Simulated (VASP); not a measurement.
# Ta (P6_3/mmc) in VASP: elastic constants with PBEsol

Aim: the elastic constants of Ta with PBEsol.

Program: VASP 6.6.1. These are calculated values, not measurements. Logs are shortened: lines on timing, memory, paths and dates and some standing lists are left out, and cuts for length are marked.

### 1 The cell of the first run

Symmetry: P6_3/mmc, No. 194, hexagonal system. Conventional cell: a = 2.900 Å, b = 2.900 Å, c = 5.166 Å, α = 90.00°, β = 90.00°, γ = 120.00°. Within 3.8 Å of Ta (site symmetry -6m2) lie 12 Ta at 2.90 to 3.08 Å.

This isn't the form of Ta at room conditions, which is bcc.

### 2 Elastic constants, PBEsol

The input, INCAR:

```
SYSTEM = Ta
PREC = Accurate
ENCUT = 500
EDIFF = 1E-8
ISMEAR = -1
SIGMA = 0.05
LREAL = .False.
LASPH = .True.
NELM = 120
ALGO = Normal
ISIF = 3
LWAVE = .False.
LCHARG = .True.
GGA = PS
NBANDS = 20
IBRION = 6
NFREE = 2
POTIM = 0.015
NSW = 1
GGA_COMPAT = .False.
```

The input, KPOINTS:

```
Automatic mesh
0
Gamma
  8 8 4
  0 0 0
```

The input, POSCAR:

```
Ta
1.0
    2.9003720726      0.0000000000      0.0000000000
   -1.4501860363      2.5117958953      0.0000000000
    0.0000000000      0.0000000000      5.1662740000
Ta
2
Direct
    0.3333333333      0.6666666667      0.2500000000
    0.6666666667      0.3333333333      0.7500000000
```

Potentials or basis: VASP PAW PBE potentials, release 64 (Ta_sv_GW).

On the command line:

```
$ cat potpaw_PBE.64/Ta_sv_GW/POTCAR > POTCAR
$ mpirun -np 1 vasp_std > vasp.out
```

OUTCAR:

```text
SYSTEM = Ta
   PREC = Accurate
   ENCUT = 500
   EDIFF = 1E-8
   ISMEAR = -1
   LREAL = .False.
   LASPH = .True.
   NELM = 120
   ISIF = 3
   GGA = PS
   IBRION = 6
   NFREE = 2
   POTIM = 0.015
   NSW = 1

 ion  position               nearest neighbor table
   1  0.333  0.667  0.250-   2 3.08   2 3.08   2 3.08   2 3.08   2 3.08   2 3.08
   2  0.667  0.333  0.750-   1 3.08   1 3.08   1 3.08   1 3.08   1 3.08   1 3.08

  LATTYP: Found a hexagonal cell.
 ALAT       =     2.9003720726
 C/A-ratio  =     1.7812452577

  Lattice vectors:

 A1 = (   2.9003720726,   0.0000000000,   0.0000000000)
 A2 = (  -1.4501860363,   2.5117958953,   0.0000000000)
 A3 = (   0.0000000000,   0.0000000000,   5.1662740000)

Analysis of symmetry for initial positions (statically):
=====================================================================
 Subroutine PRICEL returns:
 Original cell was already a primitive cell.

 Routine SETGRP: Setting up the symmetry group for a
 hexagonal supercell.

 Subroutine GETGRP returns: Found 24 space group operations
 (whereof 12 operations were pure point group operations)
 out of a pool of 24 trial point group operations.

The static configuration has the point symmetry D_3d.
 The point group associated with its full space group is D_6h.

Analysis of symmetry for dynamics (positions and initial velocities):
=====================================================================
 Subroutine PRICEL returns:
 Original cell was already a primitive cell.

 Routine SETGRP: Setting up the symmetry group for a
 hexagonal supercell.

 Subroutine GETGRP returns: Found 24 space group operations
 (whereof 12 operations were pure point group operations)
 out of a pool of 24 trial point group operations.

The dynamic configuration has the point symmetry D_3d.
 The point group associated with its full space group is D_6h.

 Subroutine INISYM returns: Found 24 space group operations
 (whereof 12 operations are pure point group operations),
 and found     1 'primitive' translations

----------------------------------------------------------------------------------------

                                     Primitive cell

  volume of cell :      37.6370

  direct lattice vectors                    reciprocal lattice vectors
     2.900372073  0.000000000  0.000000000     0.344783350  0.199060760  0.000000000
    -1.450186036  2.511795895  0.000000000     0.000000000  0.398121520  0.000000000
     0.000000000  0.000000000  5.166274000     0.000000000  0.000000000  0.193563098

  length of vectors
     2.900372073  2.900372073  5.166274000     0.398121520  0.398121520  0.193563098

  position of ions in fractional coordinates (direct lattice)
     0.333333333  0.666666667  0.250000000
     0.666666667  0.333333333  0.750000000

  ion indices of the primitive-cell ions
   primitive index   ion index
                 1           1
                 2           2

----------------------------------------------------------------------------------------

 KPOINTS: Automatic mesh

Automatic generation of k-mesh.
 Grid dimensions read from file:
[... 95 lines left out ...]
   LRPA    =     F    only Hartree local field effects (RPA)
 finite differences with symmetry
 non-spin polarized calculation
  energy-cutoff  :      500.00
  volume of cell :       37.64
 maximum number of plane-waves:       972
 NGX is ok and might be reduce to    24
   NGX = 11   NGY = 11   NGZ = 19

--------------------------------------- Ionic step        1  -------------------------------------------

 number of electron      26.0000002 magnetization

 Free energy of the ion-electron system (eV)
  ---------------------------------------------------
  ext. energy  EPLUGINS =         0.00000000
  ---------------------------------------------------
  free energy    TOTEN  =       -29.52863842 eV

  energy without entropy =      -29.51150390  energy(sigma->0) =      -29.52007116

------------------------ aborting loop because EDIFF is reached ----------------------------------------

  FORCE on cell =-STRESS in cart. coord.  units (eV):
  Direction    XX          YY          ZZ          XY          YZ          ZX
  --------------------------------------------------------------------------------------
  -------------------------------------------------------------------------------------
  Total       -1.9538606     -1.9538606     -1.8507704     -0.0000000      0.0000000     -0.0000000
  in kB      -83.1742037    -83.1742037    -78.7857415     -0.0000000      0.0000000     -0.0000000
  external PRESSURE =     -81.7113830 kB  Pullay stress =       0.0000000 kB
[... 89 lines left out ...]
  FREE ENERGIE OF THE ION-ELECTRON SYSTEM (eV)
  ---------------------------------------------------
  free  energy   TOTEN  =       -29.5503119441 eV

  energy  without entropy=      -29.5324304699  energy(sigma->0) =      -29.54137121

 E-fermi :   9.9599     XC(G=0): -12.8243

 val. band max:        9.9042090268   @ k =   0.3750   0.0000   0.0000
 cond. band min:      10.0014383265   @ k =   0.1250   0.0000   0.2500
 fundamental gap:      0.0972292997
 Fermi energy:         9.9599143311

 k-point     1 :       0.0000    0.0000    0.0000
  band No.  band energies     occupation
      1     -57.6739      2.00000
      2     -57.6234      2.00000
      3     -24.5075      2.00000
      4     -23.7708      2.00000
      5     -23.6179      2.00000
      6     -23.6179      2.00000
[... 541 lines left out ...]
     19      15.4169      0.00000
     20      15.4169      0.00000

 [... further k-points ...]

[... ionic steps 4 to 14 ...]

--------------------------------------- Ionic step       15  -------------------------------------------

 number of electron      26.0000001 magnetization

------------------------ aborting loop because EDIFF is reached ----------------------------------------
[... 67 lines left out ...]
--------------------------------------- Ionic step       17  -------------------------------------------

 number of electron      26.0000002 magnetization

 Free energy of the ion-electron system (eV)
  ---------------------------------------------------
  ext. energy  EPLUGINS =         0.00000000
  ---------------------------------------------------
  free energy    TOTEN  =       -29.52743271 eV

  energy without entropy =      -29.51029222  energy(sigma->0) =      -29.51886246

 E-fermi :  10.1540     XC(G=0): -12.9081

 val. band max:       10.1134044472   @ k =   0.0000   0.0000   0.0000
 cond. band min:      10.1540312067   @ k =  -0.0000   0.1250   0.2500
 fundamental gap:      0.0406267594
 Fermi energy:        10.1540118611

 k-point     1 :       0.0000    0.0000    0.0000
  band No.  band energies     occupation
      1     -57.4481      2.00000
      2     -57.3895      2.00000
      3     -24.3186      2.00000
      4     -23.5069      2.00000
      5     -23.4020      2.00000
      6     -23.4020      2.00000
[... 572 lines left out ...]
  FREE ENERGIE OF THE ION-ELECTRON SYSTEM (eV)
  ---------------------------------------------------
  free  energy   TOTEN  =       -29.5274327089 eV

  energy  without entropy=      -29.5102922152  energy(sigma->0) =      -29.51886246

 INTERNAL STRAIN TENSORS FROM STRAINED CELLS
 ============================================

 INTERNAL STRAIN TENSOR FOR ION    1 for displacements in x,y,z  (eV/Angst):
          X           Y           Z          XY          YZ          ZX
  --------------------------------------------------------------------------------
  x     0.00000     0.00000     0.00000    -2.70198     0.00000    -0.00000
  y    -2.67724     2.77593    -0.00000    -0.00003    -0.00004    -0.00010
  z    -0.00000     0.00000     0.00000     0.00000     0.02597    -0.00000

 INTERNAL STRAIN TENSORS FROM DISPLACED ATOMS
 ============================================

 INTERNAL STRAIN TENSOR FOR ION    1 for displacements in x,y,z  (eV/Angst):
          X           Y           Z          XY          YZ          ZX
  --------------------------------------------------------------------------------
  x     0.00000     0.00000     0.00000    -2.82161     0.00000     0.00000
  y    -2.82161     2.82161     0.00000     0.00000     0.00000     0.00000
  z    -0.00000     0.00000     0.00000     0.00000     0.00000     0.00000

 INTERNAL STRAIN TENSOR FOR ION    2 for displacements in x,y,z  (eV/Angst):
          X           Y           Z          XY          YZ          ZX
  --------------------------------------------------------------------------------
  x     0.00000     0.00000     0.00000     2.82161     0.00000     0.00000
  y     2.82161    -2.82161    -0.00000     0.00000     0.00000     0.00000
  z     0.00000    -0.00000     0.00000     0.00000     0.00000     0.00000

 Eigenvectors and eigenvalues of the dynamical matrix
 ----------------------------------------------------

   1 f  =    5.381082 THz    33.810333 2PiTHz  179.493561 cm-1    22.254355 meV
             X         Y         Z           dx          dy          dz
     -0.000000  1.674531  1.291568     0.000000    0.000000    0.707107
      1.450186  0.837265  3.874705     0.000000    0.000000   -0.707107
[... 21 lines left out ...]
   6 f/i=    1.913973 THz    12.025846 2PiTHz   63.843264 cm-1     7.915552 meV
             X         Y         Z           dx          dy          dz
     -0.000000  1.674531  1.291568     0.000017   -0.707107    0.000000
      1.450186  0.837265  3.874705    -0.000017    0.707107    0.000000

--------------------------------------------------------------------------------------------------------

 ELASTIC MODULI CONTR FROM IONIC RELAXATION (kBar)
 Direction    XX          YY          ZZ          XY          YZ          ZX
 --------------------------------------------------------------------------------
 XX          -0.0000      0.0000      0.0000      0.0000      0.0000      0.0000
 YY           0.0000     -0.0000     -0.0000      0.0000      0.0000      0.0000
 ZZ           0.0000     -0.0000     -0.0000      0.0000      0.0000      0.0000
 XY           0.0000      0.0000      0.0000      0.0000      0.0000      0.0000
 YZ           0.0000      0.0000      0.0000      0.0000      0.0000      0.0000
 ZX           0.0000      0.0000      0.0000      0.0000      0.0000      0.0000
 --------------------------------------------------------------------------------

 TOTAL ELASTIC MODULI (kBar)
 Direction    XX          YY          ZZ          XY          YZ          ZX
 --------------------------------------------------------------------------------
 XX        2887.6943   1996.8100   1137.6277      0.0000     -0.0000     -0.0000
 YY        1996.8100   2887.6943   1137.6277      0.0000      0.0000      0.0000
 ZZ        1137.6277   1137.6277   2710.5978     -0.0000      0.0000      0.0000
 XY           0.0000      0.0000     -0.0000    445.4421      0.0000      0.0000
 YZ          -0.0000      0.0000      0.0000     -0.0000   -376.3415      0.0000
 ZX           0.0000     -0.0000      0.0000     -0.0000      0.0000   -376.3416
 --------------------------------------------------------------------------------
```

Wall time 16 min (1 thread of Intel Xeon Platinum 8259CL at 2.50GHz (Skylake/Cascade Lake), shared host); peak memory 0.27 GiB.

What came out:

* Voigt bulk modulus: 181 GPa
* Highest phonon frequency at Γ: 179 cm⁻¹
* Most unstable mode: 64i cm⁻¹

Phonon frequencies in cm⁻¹ (negative: imaginary):
| q point | frequencies |
| --- | --- |
| (0.000, 0.000, 0.000) | -64 -64 0 0 0 179 |

Elastic tensor in Voigt notation (GPa, in the Cartesian axes of the cell as first typed):
```
281 192 106   0   0   0
192 281 106   0   0   0
106 106 263   0   0   0
  0   0   0 -38   0   0
  0   0   0   0 -38   0
  0   0   0   0   0  45
```

Clamped-ion elastic tensor (GPa):
```
281 192 106   0   0   0
192 281 106   0   0   0
106 106 263   0   0   0
  0   0   0 -38   0   0
  0   0   0   0 -38   0
  0   0   0   0   0  45
```

Note on the elastic constants: the cell is under a tension of 8.2 GPa (a pressure of −8.2 GPa), the mean of the first three numbers on OUTCAR's first "in kB" line. With IBRION = 6, VASP's tables follow a convention in which the nine constants of the upper-left block (C11, C12, …, C33) lack the cell's pressure, while stability, moduli and sound speeds follow from the slopes of stress against strain, which include it. So 8.2 GPa was taken from those nine, and the others, such as C44, are unchanged. That makes C11 281 GPa in place of 289, and the Voigt bulk modulus 181 GPa in place of 189. The table in the OUTCAR excerpt is as VASP printed it.

Caveat: the cell is under stress, which shifts elastic constants; some modes are imaginary; the elastic tensor has a negative eigenvalue, so either the cell is unstable as it stands or the mesh is too thin; the PAW data sets were made with another functional, which shifts forces and pressure a little; spin-orbit coupling is left out, which moves the levels of the heavy elements.
